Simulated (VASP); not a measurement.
# Cs2SnI6 (Fm-3m) in VASP: a series of runs, part 2 of 2

VASP 6.6.1.

### Step 3. Relaxation of cell and atoms, LDA

Input file INCAR:

```
SYSTEM = Cs2SnI6
PREC     = Accurate       ! precision mode
ENCUT    = 500            ! plane-wave cutoff, eV
EDIFF    = 1E-7           ! SCF threshold, eV
ISMEAR   = -1             ! smearing method
SIGMA    = 0.02           ! smearing width, eV
LREAL    = .FALSE.        ! projectors in reciprocal space
LASPH    = .TRUE.         ! aspherical terms in the spheres
NELM     = 120            ! most SCF steps
ALGO     = Normal         ! electronic algorithm
ISIF     = 3              ! what is computed and relaxed
LWAVE    = .FALSE.        ! write WAVECAR
LCHARG   = .FALSE.        ! write CHGCAR
GGA      = CA             ! functional
IBRION   = 2              ! ionic algorithm
NSW      = 80             ! ionic steps
EDIFFG   = -0.005         ! ionic threshold
GGA_COMPAT= .FALSE.      
NELMIN   = 4
```

Input file KPOINTS:

```
regular mesh
0
G
  4 4 4
  0 0 0
```

Input file POSCAR:

```
Cs2SnI6
1.0
    0.0000000000      6.0210863479      6.0210863479
    6.0210863479      0.0000000000      6.0210863479
    6.0210863479      6.0210863479      0.0000000000
Cs Sn I
2 1 6
Direct
    0.2500000000      0.2500000000      0.2500000000
    0.7500000000      0.7500000000      0.7500000000
    0.0000000000      0.0000000000      0.0000000000
    0.2416515122      0.7583484878      0.7583484878
    0.2416515122      0.7583484878      0.2416515122
    0.7583484878      0.2416515122      0.7583484878
    0.7583484878      0.2416515122      0.2416515122
    0.7583484878      0.7583484878      0.2416515122
    0.2416515122      0.2416515122      0.7583484878
```

Potentials or basis: VASP PAW LDA potentials, release 64 (Cs_sv, Sn_d, I).

Command:

```sh
$ cat potpaw_LDA.64/Cs_sv/POTCAR potpaw_LDA.64/Sn_d/POTCAR potpaw_LDA.64/I/POTCAR > POTCAR
$ mpirun -np 1 vasp_std > vasp.out
```

OUTCAR:

```text
SYSTEM = Cs2SnI6
   PREC = Accurate
   ENCUT = 500
   EDIFF = 1E-7
   ISMEAR = -1
   LREAL = .FALSE.
   LASPH = .TRUE.
   NELM = 120
   ISIF = 3
   GGA = CA
   IBRION = 2
   NSW = 80
   EDIFFG = -0.005
   NELMIN = 4

 ion  position               nearest neighbor table
   1  0.250  0.250  0.250-
   2  0.750  0.750  0.750-
   3  0.000  0.000  0.000-   4 2.91   5 2.91   6 2.91   7 2.91   8 2.91   9 2.91
   4  0.242  0.758  0.758-   3 2.91
   5  0.242  0.758  0.242-   3 2.91
   6  0.758  0.242  0.758-   3 2.91
   7  0.758  0.242  0.242-   3 2.91
   8  0.758  0.758  0.242-   3 2.91
   9  0.242  0.242  0.758-   3 2.91

  LATTYP: Found a face centered cubic cell.
 ALAT       =    12.0421726958

  Lattice vectors:

 A1 = (   0.0000000000,   6.0210863479,   6.0210863479)
 A2 = (   6.0210863479,   0.0000000000,   6.0210863479)
 A3 = (   6.0210863479,   6.0210863479,   0.0000000000)

Analysis of symmetry for initial positions (statically):
=====================================================================
 Subroutine PRICEL returns:
 Original cell was already a primitive cell.

 Routine SETGRP: Setting up the symmetry group for a
 face centered cubic supercell.

 Subroutine GETGRP returns: Found 48 space group operations
 (whereof 48 operations were pure point group operations)
 out of a pool of 48 trial point group operations.

The static configuration has the point symmetry O_h .

Analysis of symmetry for dynamics (positions and initial velocities):
=====================================================================
 Subroutine PRICEL returns:
 Original cell was already a primitive cell.

 Routine SETGRP: Setting up the symmetry group for a
 face centered cubic supercell.

 Subroutine GETGRP returns: Found 48 space group operations
 (whereof 48 operations were pure point group operations)
 out of a pool of 48 trial point group operations.

The dynamic configuration has the point symmetry O_h .
[... 127 lines left out ...]
 conjugate gradient relaxation of ions
 non-spin polarized calculation
  energy-cutoff  :      500.00
  volume of cell :      436.57
 maximum number of plane-waves:     11096
 NGX is ok and might be reduce to    64

--------------------------------------- Ionic step        1  -------------------------------------------

 number of electron      74.0000010 magnetization

 Free energy of the ion-electron system (eV)
  ---------------------------------------------------
  ext. energy  EPLUGINS =         0.00000000
  ---------------------------------------------------
  free energy    TOTEN  =       -26.36547543 eV

  energy without entropy =      -26.36471255  energy(sigma->0) =      -26.36509399

------------------------ aborting loop because EDIFF is reached ----------------------------------------

  FORCE on cell =-STRESS in cart. coord.  units (eV):
  Direction    XX          YY          ZZ          XY          YZ          ZX
  --------------------------------------------------------------------------------------
  -------------------------------------------------------------------------------------
  Total       -5.5075903     -5.5075903     -5.5075903     -0.0000000     -0.0000000     -0.0000000
  in kB      -20.2123891    -20.2123891    -20.2123891     -0.0000000     -0.0000000     -0.0000000
  external PRESSURE =     -20.2123891 kB  Pullay stress =       0.0000000 kB
[... 110 lines left out ...]
  FREE ENERGIE OF THE ION-ELECTRON SYSTEM (eV)
  ---------------------------------------------------
  free  energy   TOTEN  =       -26.6736588511 eV

  energy  without entropy=      -26.6736361331  energy(sigma->0) =      -26.67364749

 E-fermi :   3.5402     XC(G=0):  -9.0718

 val. band max:        3.5145868718   @ k =   0.0000   0.0000   0.0000
 cond. band min:       3.6338141755   @ k =   0.2500   0.0000   0.0000
 fundamental gap:      0.1192273037
 Fermi energy:         3.5401647545

 k-point     1 :       0.0000    0.0000    0.0000
  band No.  band energies     occupation
      1     -18.0446      2.00000
      2     -18.0446      2.00000
      3     -17.9808      2.00000
      4     -17.9808      2.00000
      5     -17.9808      2.00000
      6     -16.9387      2.00000
[... 365 lines left out ...]
     43       9.2513      0.00000
     44       9.4788      0.00000

[... ionic steps 4 to 8 ...]

--------------------------------------- Ionic step        9  -------------------------------------------

 number of electron      74.0000007 magnetization

------------------------ aborting loop because EDIFF is reached ----------------------------------------
[... 81 lines left out ...]
--------------------------------------- Ionic step       11  -------------------------------------------

 number of electron      74.0000001 magnetization

 Free energy of the ion-electron system (eV)
  ---------------------------------------------------
  ext. energy  EPLUGINS =         0.00000000
  ---------------------------------------------------
  free energy    TOTEN  =       -26.89991896 eV

  energy without entropy =      -26.89791318  energy(sigma->0) =      -26.89891607

 E-fermi :   2.6346     XC(G=0):  -8.6914

 val. band max:        2.6037237762   @ k =   0.0000   0.0000   0.0000
 cond. band min:       2.9779290261   @ k =   0.2500   0.0000   0.0000
 fundamental gap:      0.3742052499
 Fermi energy:         2.6346254808

 k-point     1 :       0.0000    0.0000    0.0000
  band No.  band energies     occupation
      1     -18.8402      2.00000
      2     -18.8402      2.00000
      3     -18.7772      2.00000
      4     -18.7772      2.00000
      5     -18.7772      2.00000
      6     -17.7728      2.00000
[... 401 lines left out ...]
  FREE ENERGIE OF THE ION-ELECTRON SYSTEM (eV)
  ---------------------------------------------------
  free  energy   TOTEN  =       -26.8999189602 eV

  energy  without entropy=      -26.8979131755  energy(sigma->0) =      -26.89891607

 reached required accuracy - stopping structural energy minimisation
```

OSZICAR:

```text
N       E                     dE             d eps       ncg     rms          rms(c)
DAV:   1     0.568796201082E+03    0.56880E+03   -0.28218E+04   728   0.139E+03
DAV:   2     0.441090424973E+02   -0.52469E+03   -0.51181E+03   900   0.271E+02
DAV:   3    -0.242197316922E+02   -0.68329E+02   -0.67580E+02   796   0.114E+02
[... 113 lines left out ...]
DAV:   2    -0.268999252431E+02    0.19078E-04   -0.41573E-05   932   0.409E-02    0.129E-02
DAV:   3    -0.268999194982E+02    0.57449E-05   -0.13150E-05   908   0.199E-02    0.455E-03
DAV:   4    -0.268999190635E+02    0.43467E-06   -0.84633E-07   928   0.485E-03    0.367E-03
DAV:   5    -0.268999189621E+02    0.10138E-06   -0.12348E-07   464   0.231E-03    0.102E-03
DAV:   6    -0.268999189602E+02    0.19199E-08   -0.36056E-08   412   0.140E-03
  11 F= -.26899919E+02 E0= -.26898916E+02  d E =-.974897E-02
```

It took 39 min on 1 thread of Oxide Virtual Turin-like, shared host; peak memory 0.5 GiB.

Results:

```
Free energy                           : -26.8999 eV
Relaxed volume                        : 39.93 Å³/atom
Relaxed cell                          : a = 7.981 Å, b = 7.981 Å, c = 7.981 Å, α = 60.00°, β = 60.00°, γ = 60.00°
Space group after relaxing (to 0.1 Å) : Fm-3m (No. 225)
Energy gained by relaxing             : 59.4 meV/atom
Ionic steps                           : 11
Pressure after relaxing               : 0.0 GPa
Largest force after relaxing          : 0.003 eV/Å
Band gap on the k mesh                : zero (filled and empty bands touch)
```

Forces in eV/Å, atoms in the order of the input:
```
Cs   0.000  0.000  0.000
Cs   0.000  0.000  0.000
Sn   0.000  0.000  0.000
I    0.003  0.000  0.000
I    0.000 -0.003  0.000
I    0.000  0.003  0.000
I   -0.003  0.000  0.000
I    0.000  0.000  0.003
I    0.000  0.000 -0.003
```

Step by step:
| step | energy change (eV) | largest force (eV/Å) | pressure (GPa) | volume (Å³) |
| --- | --- | --- | --- | --- |
| 1 | 0.0000 | 0.2134 | -2.02 | 436.57 |
| 2 | -0.3030 | 0.3714 | -0.43 | 399.04 |
| 3 | -0.3082 | 0.4682 | -0.14 | 394.22 |
| 4 | -0.3711 | 0.4086 | -0.12 | 387.46 |
| 5 | -0.5026 | 0.2460 | 0.12 | 367.63 |
| 6 | -0.3372 | 0.2916 | 1.63 | 330.02 |
| 7 | -0.5225 | 0.1783 | 0.36 | 358.99 |
| 8 | -0.5247 | 0.1288 | 0.47 | 355.01 |
| 9 | -0.5191 | 0.1601 | -0.53 | 365.31 |
| 10 | -0.5344 | 0.0058 | 0.01 | 359.49 |
| 11 | -0.5344 | 0.0032 | 0.01 | 359.40 |

Final structure:
```
Cs Sn I
1.0
     0.00000    5.64308    5.64308
     5.64308    0.00000    5.64308
     5.64308    5.64308    0.00000
Cs Sn I
2 1 6
Direct
  0.25000 0.25000 0.25000
  0.75000 0.75000 0.75000
  0.00000 0.00000 0.00000
  0.25244 0.74756 0.74756
  0.25244 0.74756 0.25244
  0.74756 0.25244 0.74756
  0.74756 0.25244 0.25244
  0.74756 0.74756 0.25244
  0.25244 0.25244 0.74756
```

Caveat: the volume moved by over 15 % at a fixed basis, so the end points are rough; semilocal functionals underestimate gaps, and a narrow one can read as zero; spin-orbit coupling is left out, which moves the levels of the heavy elements.

The gap in the log of VASP goes by the Fermi energy; the results here count the filled bands.